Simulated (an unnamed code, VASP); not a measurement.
Two plane-wave programs on NaLaMnMoO6

POSCAR

```
NaLaMnMoO6
1.0
    0.0000000000      3.8625900000      3.8625900000
    3.8625900000      0.0000000000      3.8625900000
    3.8625900000      3.8625900000      0.0000000000
Na La Mn Mo O
1 1 1 1 6
Direct
    0.2500000000      0.2500000000      0.2500000000
    0.7500000000      0.7500000000      0.7500000000
    0.5000000000      0.5000000000      0.5000000000
    0.0000000000      0.0000000000      0.0000000000
    0.7466200000      0.2533800000      0.2533800000
    0.2533800000      0.2533800000      0.7466200000
    0.2533800000      0.7466200000      0.2533800000
    0.7466200000      0.2533800000      0.7466200000
    0.7466200000      0.7466200000      0.2533800000
    0.2533800000      0.7466200000      0.7466200000
```

Contents of INCAR.step1:

```
SYSTEM = NaLaMnMoO6
PREC = Accurate
ENCUT = 520
EDIFF = 1E-5
ISMEAR = -1
SIGMA = 0.05
LREAL = .False.
LASPH = .True.
NELM = 150
ALGO = Normal
ISIF = 2
LWAVE = .True.
LCHARG = .False.
ISPIN = 2
MAGMOM = 0 0 4 1 0 0 0 0 0 0
LORBIT = 11
LMAXMIX = 6
NBANDS = 56
GGA = PE
KPAR = 4
```

Contents of INCAR.step2:

```
SYSTEM = NaLaMnMoO6
PREC = Accurate
ENCUT = 520
EDIFF = 1E-6
ISMEAR = -1
SIGMA = 0.05
LREAL = .False.
LASPH = .True.
NELM = 150
ALGO = Normal
ISIF = 2
LWAVE = .False.
LCHARG = .False.
ISPIN = 2
MAGMOM = 0 0 4 1 0 0 0 0 0 0
LORBIT = 11
LMAXMIX = 6
GGA = PE
LHFCALC = .True.
HFSCREEN = 0.2079
PRECFOCK = Fast
NBANDS = 56
ISTART = 1
KPAR = 4
```

File KPOINTS:

```
Automatic mesh
0
Gamma
  3 3 3
  0 0 0
```

The input input.yaml:

```yaml
crystal:
  lattice:
    - [0.0, 3.86259, 3.86259]
    - [3.86259, 0.0, 3.86259]
    - [3.86259, 3.86259, 0.0]
  atoms:
    - { symbol: Na, position: [0.25, 0.25, 0.25] }
    - { symbol: La, position: [0.75, 0.75, 0.75] }
    - { symbol: Mn, position: [0.5, 0.5, 0.5], spin: 4.0 }
    - { symbol: Mo, position: [0.0, 0.0, 0.0], spin: 1.0 }
    - { symbol: O, position: [0.74662, 0.25338, 0.25338] }
    - { symbol: O, position: [0.25338, 0.25338, 0.74662] }
    - { symbol: O, position: [0.25338, 0.74662, 0.25338] }
    - { symbol: O, position: [0.74662, 0.25338, 0.74662] }
    - { symbol: O, position: [0.74662, 0.74662, 0.25338] }
    - { symbol: O, position: [0.25338, 0.74662, 0.74662] }
hamiltonian:
  xc: hse06
  pseudopotentials: { kind: paw }
magnetization:
  spin_polarized: true
kpoints:
  mp_grid: { grid: [3, 3, 3] }
scf:
  occupations: { method: fermi_dirac, width: 0.05 }
output:
  forces: true
  stress: true
  eigenvalues: true
  write_density: true
  write_potential: true
  elf: true
  volumetric_format: npy
```

Alike in both runs: task single point; functional HSE06; k mesh 3 × 3 × 3; occupations fermi-dirac, width 0.05 eV; collinear spin.

```csv
,VASP,unnamed code
version,VASP 6.6.1,unnamed code
potentials or method,"VASP PAW PBE potentials, release 64 (Na_pv, La, Mn_pv, Mo_sv, O)",unnamed-code PAW
plane-wave cutoff (eV),520,420
valence electrons in the cell,81,85
```

The unnamed code gave:

```
gap on the k mesh at the Fermi level (eV)                     : none
pressure (GPa)                                                : -3.4
rms of the force components (eV/Å)                            : 0.088
net moment per atom (μB)                                      : 0.16
size of the moment on the site where the two differ most (μB) : 0.73
```

Problem. Which values does VASP return?

Solution. gap on the k mesh at the Fermi level (eV): none; pressure (GPa): -2.9; rms of the force components (eV/Å): 0.068; net moment per atom (μB): 0.16; size of the moment on the site where the two differ most (μB): 1.18.

Site moments also hang on the region over which each program counts them. Atom by atom the forces differ by 0.019 eV/Å (rms over components). A gap of «none» marks a metal or a gap that the smearing closes. VASP's potentials hold 81 valence electrons a cell and the unnamed code's 85, so a difference there can come from the potentials and not from the codes.

The k mesh is coarse, so the values compare programs but aren't converged. Spin-orbit coupling is off throughout. Noted on the unnamed code's run: the magnetic or orbital state may not be the lowest.

Time and hardware:

|  | VASP | unnamed code |
| --- | --- | --- |
| wall time | not given | 31 s |
| run on | 4 cores (one MPI rank each) | 8 threads |
| processor | Intel Xeon Platinum 8259CL (Skylake/Cascade Lake) | Arm Neoverse V1 |
| launch command | `mpirun -np 4 vasp_std > vasp.out` | `dft run input.yaml --threads 8 --pin off --max-ram 20480MiB --backend cpu --events-out ev --progress --plain --runs-dir out` |

Each time is that of a single run on a shared host, so it is rough. A run may also have computed things that aren't shown. The unnamed code was a development build. These times show the scale of the cost.
